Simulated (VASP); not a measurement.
# Mn (I4/mmm) in VASP: notebook

Mn is run at these levels: r2SCAN; tasks: single point.

Everything below comes from runs of VASP 6.6.1. Logs are shortened: lines on timing, memory, paths and dates and some standing lists are left out, and cuts for length are marked.

### Step 1. The cell of the first run

The structure is tetragonal, space group I4/mmm (No. 139). Conventional cell: a = 3.077 Å, b = 3.077 Å, c = 3.160 Å, α = 90.00°, β = 90.00°, γ = 90.00°. Mn (site symmetry 4/mmm) has 14 Mn at 2.69 to 3.16 Å within 3.5 Å.

### Step 2. Single point, r2SCAN, collinear spin, antiferromagnetic start

POSCAR

```
Mn
1.0
    3.0773847535      0.0000000000      0.0000000000
    0.0000000000      3.0773847535      0.0000000000
    0.0000000000      0.0000000000      3.1601539026
Mn
2
Direct
    0.0000000000      1.0000000000      0.0000000000
    0.5000000000      0.5000000000      0.5000000000
```

INCAR.step1

```
SYSTEM = Mn
PREC = Accurate ; ENCUT = 520
ISMEAR = -1 ; SIGMA = 0.05
LREAL = .False. ; LASPH = .True.
NELM = 150 ; ISPIN = 2
MAGMOM = 3 -3 ; LMAXMIX = 4
NBANDS = 24 ; GGA = PE
ALGO = Normal ; EDIFF = 1E-4
LWAVE = .True. ; LCHARG = .False.
```

INCAR.step2

```
SYSTEM = Mn
PREC = Accurate ; ENCUT = 520
EDIFF = 1E-6 ; ISMEAR = -1
SIGMA = 0.05 ; LREAL = .False.
LASPH = .True. ; NELM = 150
ALGO = Normal ; ISIF = 2
LWAVE = .False. ; LCHARG = .True.
ISPIN = 2 ; MAGMOM = 3 -3
LORBIT = 11 ; LMAXMIX = 4
METAGGA = R2SCAN ; LMIXTAU = .True.
LELF = .True. ; LVHAR = .True.
NBANDS = 24 ; ISTART = 1
```

KPOINTS

```
Automatic mesh
0
Gamma
  12 12 9
  0 0 0
```

Potentials or basis: VASP PAW PBE potentials, release 64 (Mn_pv).

Command:

```console
> cat potpaw_PBE.64/Mn_pv/POTCAR > POTCAR
> cp INCAR.step1 INCAR
> mpirun -np 1 vasp_std > vasp.out
> cp INCAR.step2 INCAR
> mpirun -np 1 vasp_std > vasp.out
```

OUTCAR:

```text
SYSTEM = Mn
   PREC = Accurate
   ENCUT = 520
   EDIFF = 1E-6
   ISMEAR = -1
   LREAL = .False.
   LASPH = .True.
   NELM = 150
   ISIF = 2
   ISPIN = 2
   LORBIT = 11
   METAGGA = R2SCAN
   ISTART = 1

 ion  position               nearest neighbor table
   1  0.000  0.000  0.000-   2 2.69   2 2.69   2 2.69   2 2.69   2 2.69   2 2.69   2 2.69   2 2.69

   2  0.500  0.500  0.500-   1 2.69   1 2.69   1 2.69   1 2.69   1 2.69   1 2.69   1 2.69   1 2.69

  LATTYP: Found a simple tetragonal cell.
 ALAT       =     3.0773847535
 C/A-ratio  =     1.0268959379

  Lattice vectors:

 A1 = (   3.0773847535,   0.0000000000,   0.0000000000)
 A2 = (   0.0000000000,   3.0773847535,   0.0000000000)
 A3 = (   0.0000000000,   0.0000000000,   3.1601539026)

Analysis of symmetry for initial positions (statically):
=====================================================================
 Subroutine PRICEL returns following result:

  LATTYP: Found a body centered tetragonal cell.
 ALAT       =     3.0773847535
 C/A-ratio  =     1.0268959379

  Lattice vectors:

 A1 = (  -1.5386923768,  -1.5386923768,  -1.5800769513)
 A2 = (   1.5386923768,   1.5386923768,  -1.5800769513)
 A3 = (   1.5386923768,  -1.5386923768,   1.5800769513)

   2 primitive cells build up your supercell.

 Routine SETGRP: Setting up the symmetry group for a
 simple tetragonal supercell.

 Subroutine GETGRP returns: Found 16 space group operations
 (whereof 16 operations were pure point group operations)
 out of a pool of 16 trial point group operations.

The static configuration has the point symmetry D_4h.

Analysis of symmetry for dynamics (positions and initial velocities):
=====================================================================
 Subroutine PRICEL returns following result:

  LATTYP: Found a body centered tetragonal cell.
 ALAT       =     3.0773847535
 C/A-ratio  =     1.0268959379

  Lattice vectors:

 A1 = (  -1.5386923768,  -1.5386923768,  -1.5800769513)
 A2 = (   1.5386923768,   1.5386923768,  -1.5800769513)
 A3 = (   1.5386923768,  -1.5386923768,   1.5800769513)

   2 primitive cells build up your supercell.

 Routine SETGRP: Setting up the symmetry group for a
 simple tetragonal supercell.

 Subroutine GETGRP returns: Found 16 space group operations
 (whereof 16 operations were pure point group operations)
 out of a pool of 16 trial point group operations.

The dynamic configuration has the point symmetry D_4h.

Analysis of structural, dynamic, and magnetic symmetry:
=====================================================================
 Subroutine PRICEL returns following result:

  LATTYP: Found a body centered tetragonal cell.
 ALAT       =     3.0773847535
 C/A-ratio  =     1.0268959379

  Lattice vectors:

 A1 = (  -1.5386923768,  -1.5386923768,  -1.5800769513)
 A2 = (   1.5386923768,   1.5386923768,  -1.5800769513)
 A3 = (   1.5386923768,  -1.5386923768,   1.5800769513)

   2 primitive cells build up your supercell.

 Routine SETGRP: Setting up the symmetry group for a
 simple tetragonal supercell.

 Subroutine GETGRP returns: Found 16 space group operations
 (whereof 16 operations were pure point group operations)
 out of a pool of 16 trial point group operations.

The overall configuration has the point symmetry D_4h.

 Subroutine INISYM returns: Found 16 space group operations
 (whereof 16 operations are pure point group operations),
 and found     2 'primitive' translations

----------------------------------------------------------------------------------------

                                     Primitive cell

  volume of cell :      14.9638

  direct lattice vectors                    reciprocal lattice vectors
    -1.538692377 -1.538692377 -1.580076951     0.000000000 -0.324951243 -0.316440284
     1.538692377  1.538692377 -1.580076951     0.324951243  0.000000000 -0.316440284
     1.538692377 -1.538692377  1.580076951     0.324951243 -0.324951243  0.000000000

  length of vectors
     2.689199069  2.689199069  2.689199069     0.453572226  0.453572226  0.459550455

  position of ions in fractional coordinates (direct lattice)
     0.000000000  0.000000000  0.000000000

  ion indices of the primitive-cell ions
   primitive index   ion index
                 1           1

----------------------------------------------------------------------------------------

 KPOINTS: Automatic mesh

Automatic generation of k-mesh.
 Grid dimensions read from file:
 generate k-points for:   12   12    9

 Generating k-lattice:

  Cartesian coordinates                     Fractional coordinates (reciprocal lattice)
     0.027079270  0.000000000  0.000000000     0.083333333  0.000000000  0.000000000
     0.000000000  0.027079270  0.000000000     0.000000000  0.083333333  0.000000000
     0.000000000  0.000000000  0.035160032     0.000000000  0.000000000  0.111111111

  Length of vectors
     0.027079270  0.027079270  0.035160032

  Shift w.r.t. Gamma in fractional coordinates (k-lattice)
     0.000000000  0.000000000  0.000000000

 Subroutine IBZKPT returns following result:
 ===========================================

 Found    140 irreducible k-points:

 Following reciprocal coordinates:
            Coordinates               Weight
  0.000000  0.000000  0.000000      1.000000
  0.083333  0.000000  0.000000      4.000000
  0.166667  0.000000  0.000000      4.000000
  0.250000  0.000000  0.000000      4.000000
  0.333333  0.000000  0.000000      4.000000
  0.416667  0.000000  0.000000      4.000000
[... 16 lines left out ...]
  0.333333  0.333333  0.000000      4.000000
  0.416667  0.333333  0.000000      8.000000
 [... further k-points ...]
   k-points           NKPTS =    140   k-points in BZ     NKDIM =    140   number of bands    NBANDS=     24
   number of dos      NEDOS =    301   number of ions     NIONS =      2
   total plane-waves  NPLWV =  13824
   dimension x,y,z NGX =    24 NGY =   24 NGZ =   24
   dimension x,y,z NGXF=    48 NGYF=   48 NGZF=   48
   ions per type =               2
   NGX,Y,Z   is equivalent  to a cutoff of  12.97, 12.97, 12.63 a.u.
   NGXF,Y,Z  is equivalent  to a cutoff of  25.93, 25.93, 25.25 a.u.
 SYSTEM =  Mn
   PREC   = accura    normal or accurate (medium, high low for compatibility)
   ISTART =      1    job   : 0-new  1-cont  2-samecut
   ICHARG =      0    charge: 1-file 2-atom 10-const
   ISPIN  =      2    spin polarized calculation?
   LNONCOLLINEAR =      F non collinear calculations
   LSORBIT =      F    spin-orbit coupling
   LASPH  =      T    aspherical Exc in radial PAW
   ENCUT  =  520.0 eV  38.22 Ry    6.18 a.u.   5.72  5.72  5.88*2*pi/ulx,y,z
   NELM   =    150;   NELMIN=  2; NELMDL=  0     # of ELM steps
   EDIFF  = 0.1E-05   stopping-criterion for ELM
   LREAL  =      F    real-space projection
   EDIFFG = 0.1E-04   stopping-criterion for IOM
   NSW    =      0    number of steps for IOM
   IBRION =     -1    ionic relax: 0-MD 1-quasi-New 2-CG
   NFREE  =      0    steps in history (QN), initial steepest desc. (CG)
   ISIF   =      2    stress and relaxation
   ISYM   =      2    0-nonsym 1-usesym 2-fastsym
   POTIM  = 0.5000    time-step for ionic-motion
   TEBEG  =    0.0;   TEEND  =   0.0 temperature during run
   PSTRESS=    0.0 pullay stress
   NELECT =      26.0000    total number of electrons
   NUPDOWN=      -1.0000    fix difference up-down
   EMIN   =  10.00;   EMAX   =-10.00  energy-range for DOS
   EFERMI =   0.00;   METHOD = LEGACY
   ISMEAR =    -1;   SIGMA  =   0.05  broadening in eV -4-tet -1-fermi 0-gaus
   EFERMI_NEDOS =   21; number of points for ismear=-14 and -15
   IALGO  =     38    algorithm
   IMIX   =      4    mixing-type and parameters
     AMIX     =   0.40;   BMIX     =  1.00
     AMIX_MAG =   1.60;   BMIX_MAG =  1.00
  volume/ion in A,a.u.               =      14.96       100.98
  Fermi-wavevector in a.u.,A,eV,Ry     =   1.562099  2.951940 33.200319  2.440155
  Thomas-Fermi vector in A             =   2.665068
   LORBIT       =     11    0 simple, 1 ext, 2 COOP (PROOUT), +10 PAW based schemes
   METAGGA = R2SCAN    functional components
   LHFCALC =     F    Hartree Fock is set to
   AEXX    =    0.0000 exact exchange contribution
   IVDW    =     0    specifies the selected vdW correction
   LEPSILON=     F    determine dielectric tensor
   LRPA    =     F    only Hartree local field effects (RPA)
 spin polarized calculation
  energy-cutoff  :      520.00
  volume of cell :       29.93
 maximum number of plane-waves:       824
 NGX is ok and might be reduce to    24

 number of electron      25.9999976 magnetization      -0.0000000

 number of electron      25.9999976 magnetization       0.0000000

 Free energy of the ion-electron system (eV)
  ---------------------------------------------------
  ext. energy  EPLUGINS =         0.00000000
  ---------------------------------------------------
  free energy    TOTEN  =       -29.65440836 eV

  energy without entropy =      -29.63984518  energy(sigma->0) =      -29.64712677

 E-fermi :   7.7684     XC(G=0): -13.1195

 val. band max:        7.7662462789   @ k =   0.3333   0.1667   0.2222
 cond. band min:       7.7684102600   @ k =   0.3333   0.2500   0.1111
 fundamental gap:      0.0021639811
 Fermi energy:         7.7683681257

 spin component 1

 k-point     1 :       0.0000    0.0000    0.0000
  band No.  band energies     occupation
      1     -45.0371      1.00000
      2     -45.0347      1.00000
      3     -45.0347      1.00000
      4     -39.7776      1.00000
      5     -39.7746      1.00000
      6     -39.7746      1.00000
[... 637 lines left out ...]
     23      23.2452      0.00000
     24      24.4485      0.00000

 [... further k-points ...]

 spin component 2

 k-point     1 :       0.0000    0.0000    0.0000
  band No.  band energies     occupation
      1     -45.0371      1.00000
      2     -45.0347      1.00000
      3     -45.0347      1.00000
      4     -39.7776      1.00000
      5     -39.7746      1.00000
      6     -39.7746      1.00000
[... 637 lines left out ...]
     23      23.2452      0.00000
     24      24.4485      0.00000

 [... further k-points ...]
[... 5 lines left out ...]
  --------------------------------------------------------------------------------------
  -------------------------------------------------------------------------------------
  Total        0.0405995      0.0405995      0.0572414      0.0000000     -0.0000000     -0.0000000
  in kB        2.1734985      2.1734985      3.0644272      0.0000000     -0.0000000     -0.0000000
  external PRESSURE =       2.4704747 kB  Pullay stress =       0.0000000 kB

 VOLUME and BASIS-vectors are now :
 -----------------------------------------------------------------------------
  energy-cutoff  :      520.00
  volume of cell :       29.93
      direct lattice vectors                 reciprocal lattice vectors
     3.077384754  0.000000000  0.000000000     0.324951243  0.000000000  0.000000000
     0.000000000  3.077384754  0.000000000     0.000000000  0.324951243  0.000000000
     0.000000000  0.000000000  3.160153903     0.000000000  0.000000000  0.316440284

 POSITION                                       TOTAL-FORCE (eV/Angst)
 -----------------------------------------------------------------------------------
      0.00000      0.00000      0.00000         0.000000     -0.000000     -0.000000
      1.53869      1.53869      1.58008        -0.000000      0.000000      0.000000
 -----------------------------------------------------------------------------------
    total drift:                                0.000000      0.000000     -0.000000

  FREE ENERGIE OF THE ION-ELECTRON SYSTEM (eV)
  ---------------------------------------------------
  free  energy   TOTEN  =       -29.6544083637 eV

  energy  without entropy=      -29.6398451814  energy(sigma->0) =      -29.64712677

 total charge

# of ion       s       p       d       tot
------------------------------------------
    1        0.385   6.289   4.851  11.524
    2        0.385   6.289   4.851  11.524
--------------------------------------------------
tot          0.769  12.578   9.702  23.049

 magnetization (x)

# of ion       s       p       d       tot
------------------------------------------
    1        0.077   0.064   3.718   3.859
    2       -0.077  -0.064  -3.718  -3.859
--------------------------------------------------
tot          0.000   0.000   0.000   0.000
```

Run time: 13 min. Hardware: 1 thread of Intel Xeon 8259CL, shared host; peak memory 0.23 GiB.

Results:

- Free energy: -29.6544 eV
- Pressure: 0.2 GPa
- Band gap on the k mesh: zero (filled and empty bands overlap)
- Net moment: 0.00 μB per cell
- Site moments: Mn +3.86, -3.86 μB
- Valence electrons inside the program's atomic spheres: Mn 11.52

Levels at points of the mesh, in eV from the Fermi level:
Spin up:
| k point | band 11 | band 12 | band 13 | band 14 | band 15 | band 16 |
| --- | --- | --- | --- | --- | --- | --- |
| (0.00, 0.00, 0.00) | -3.06 | -2.99 | 0.91 | 1.00 | 2.15 | 2.15 |
| (0.50, 0.00, 0.00) | -3.37 | -2.84 | -1.55 | 0.40 | 0.75 | 0.92 |
| (0.50, 0.50, 0.00) | -2.55 | -0.91 | -0.66 | -0.66 | 1.40 | 1.95 |
Spin down:
```tsv
k point	band 10	band 11	band 12	band 13	band 14	band 15	band 16	band 17
(0.00, 0.00, 0.00)	-3.06	-3.06	-2.99	0.91	1.00	2.15	2.15	2.18
(0.50, 0.00, 0.00)	-3.45	-3.37	-2.84	-1.55	0.40	0.75	0.92	1.89
(0.50, 0.50, 0.00)	-3.75	-2.55	-0.91	-0.66	-0.66	1.40	1.95	1.95
```

Caveat: the antiferromagnetic order is the one typed at the start, and another may lie lower; the PAW data sets were made with another functional, which shifts forces and pressure a little.

### Step 3. Single point, r2SCAN, collinear spin, antiferromagnetic start (13.17 Å³/atom)

This run uses another cell than the first one, of 13.17 Å³/atom.

POSCAR

```
Mn
1.0
    2.9490084832      0.0000000000      0.0000000000
    0.0000000000      2.9490084832      0.0000000000
    0.0000000000      0.0000000000      3.0283248321
Mn
2
Direct
    0.0000000000      1.0000000000      0.0000000000
    0.5000000000      0.5000000000      0.5000000000
```

INCAR.step1

```
SYSTEM = Mn
PREC = Accurate
ENCUT = 520
ISMEAR = -1
SIGMA = 0.05
LREAL = .FALSE.
LASPH = .TRUE.
NELM = 150
ISPIN = 2
MAGMOM = 3.842 -3.842
LMAXMIX = 4
NBANDS = 24
GGA = PE
ALGO = Normal
EDIFF = 1E-4
LWAVE = .TRUE.
LCHARG = .FALSE.
```

INCAR.step2

```
SYSTEM = Mn
PREC = Accurate
ENCUT = 520
EDIFF = 1E-6
ISMEAR = -1
SIGMA = 0.05
LREAL = .FALSE.
LASPH = .TRUE.
NELM = 150
ALGO = Normal
ISIF = 2
LWAVE = .FALSE.
LCHARG = .TRUE.
ISPIN = 2
MAGMOM = 3.842 -3.842
LORBIT = 11
LMAXMIX = 4
METAGGA = R2SCAN
LMIXTAU = .TRUE.
LELF = .TRUE.
LVHAR = .TRUE.
NBANDS = 24
ISTART = 1
```

KPOINTS

```
regular mesh
0
G
  12 12 11
  0 0 0
```

Potentials or basis: VASP PAW PBE potentials, release 64 (Mn_pv).

Command:

```console
> cat potpaw_PBE.64/Mn_pv/POTCAR > POTCAR
> cp INCAR.step1 INCAR
> mpirun -np 1 vasp_std > vasp.out
> cp INCAR.step2 INCAR
> mpirun -np 1 vasp_std > vasp.out
```

Wall time 14 min (1 thread of Intel Xeon 8259CL, shared host); peak memory 0.23 GiB.

The run converged. Its results:

```
Free energy                                           : -29.5252 eV
Pressure                                              : 12.8 GPa
Band gap on the k mesh                                : zero (filled and empty bands overlap)
Net moment                                            : 0.00 μB per cell
Site moments                                          : Mn +3.57, -3.57 μB
Valence electrons inside the program's atomic spheres : Mn 11.68
```

Stress tensor (GPa, compression positive):
```
13.23  0.00  0.00
 0.00 13.23  0.00
 0.00  0.00 11.81
```

Levels at points of the mesh, in eV from the Fermi level:
Spin up:
```csv
k point,band 10,band 11,band 12,band 13,band 14,band 15,band 16,band 17
"(0.00, 0.00, 0.00)",-2.94,-2.94,-2.85,0.79,0.91,2.08,2.08,2.11
"(0.50, 0.00, 0.00)",-3.38,-3.27,-2.62,-1.11,-0.02,0.41,0.61,1.67
"(0.50, 0.50, 0.00)",-3.88,-2.25,-0.80,-0.57,-0.57,1.43,1.97,1.97
```
Spin down:
```tsv
k point	band 11	band 12	band 13	band 14	band 15	band 16
(0.00, 0.00, 0.00)	-2.94	-2.85	0.79	0.91	2.08	2.08
(0.50, 0.00, 0.00)	-3.27	-2.62	-1.11	-0.02	0.41	0.61
(0.50, 0.50, 0.00)	-2.25	-0.80	-0.57	-0.57	1.43	1.97
```

Caveat: the cell stands under pressure; the antiferromagnetic order is the one typed at the start, and another may lie lower; the PAW data sets were made with another functional, which shifts forces and pressure a little.

The gap in the log of VASP goes by the Fermi energy; the results here count the filled bands.